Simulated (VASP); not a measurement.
Write the native input for VASP 6.6.1 that does the following.

```yaml
Task: single point
Functional: PBE
Dispersion: D3(BJ)
Potentials_or_basis: VASP PAW PBE potentials, release 64 (Al, Zr_sv)
Cutoff: 400 eV
k_mesh: 9 × 9 × 1
Occupations: methfessel-paxton, width 0.1 eV
Spin: no spin polarisation
Dipole_correction: yes
Further_INCAR_settings: ALGO = Normal; EDIFF = 1e-06; NBANDS = 50; NELMDL = -8
```

The structure of ZrAl19 lies in POSCAR:

```
ZrAl19
1.0
    5.7145624455      0.0000000290      0.0000000000
   -2.8572812479      4.9489562348      0.0000000000
    0.0000000000      0.0000000000     21.3318491085
Al Zr
19 1
Direct
    0.0000000000      0.0000000000      0.2750227193
   -0.0032602983      0.4983698509      0.2750471092
    0.5016301491      1.0032602983      0.2750471092
    0.5016301491      0.4983698509      0.2750471092
    0.3333277651      0.1666638825      0.3859427317
    0.3333333333      0.6666666667      0.3859828191
    0.8333361175      0.1666638825      0.3859427317
    0.8333361175      0.6666722349      0.3859427317
    0.6666666571      0.8333333286      0.4999994402
    0.1666666714      0.3333333429      0.4999994402
    0.1666666714      0.8333333286      0.4999994402
    0.0000075609      0.5000037804      0.6140541895
    0.0000000000      0.0000000000      0.6140148491
    0.4999962196      0.5000037804      0.6140541895
    0.4999962196     -0.0000075609      0.6140541895
    0.3333333333      0.6666666667      0.7249740829
    0.3365911228      0.1682955614      0.7249494186
    0.8317044386      0.6634088772      0.7249494186
    0.8317044386      0.1682955614      0.7249494186
    0.6666666667      0.3333333333      0.5000080138
```

One way to write it, as run:

INCAR

```
PREC = Accurate
ENCUT = 400
EDIFF = 1E-6
ISMEAR = 1
SIGMA = 0.1
LREAL = F
LASPH = T
NELM = 120
ALGO = Normal
ISIF = 2
LWAVE = F
LCHARG = F
LDIPOL = T
IDIPOL = 3
DIPOL = 0.5 0.5 0.500
GGA = PE
IVDW = 12
NBANDS = 50
GGA_COMPAT = F
NELMDL = -8
```

KPOINTS

```
Automatic mesh
0
Gamma
  9 9 1
```

Potentials or basis: VASP PAW PBE potentials, release 64 (Al, Zr_sv).

Run with:

```sh
$ cat potpaw_PBE.64/Al/POTCAR potpaw_PBE.64/Zr_sv/POTCAR > POTCAR
$ mpirun -np 1 vasp_std > vasp.out
```

It gave:

| Item | Value |
| --- | --- |
| Largest force | 0.092 eV/Å |
| Band gap on the k mesh | zero (an odd number of electrons rules out a gap without spin polarisation) |
| Dispersion energy per atom | -0.280 eV |

It took 9.5 min on 1 thread of Intel(R) Xeon(R) Processor (Emerald Rapids), with other jobs on the host, peak memory 0.62 GiB.
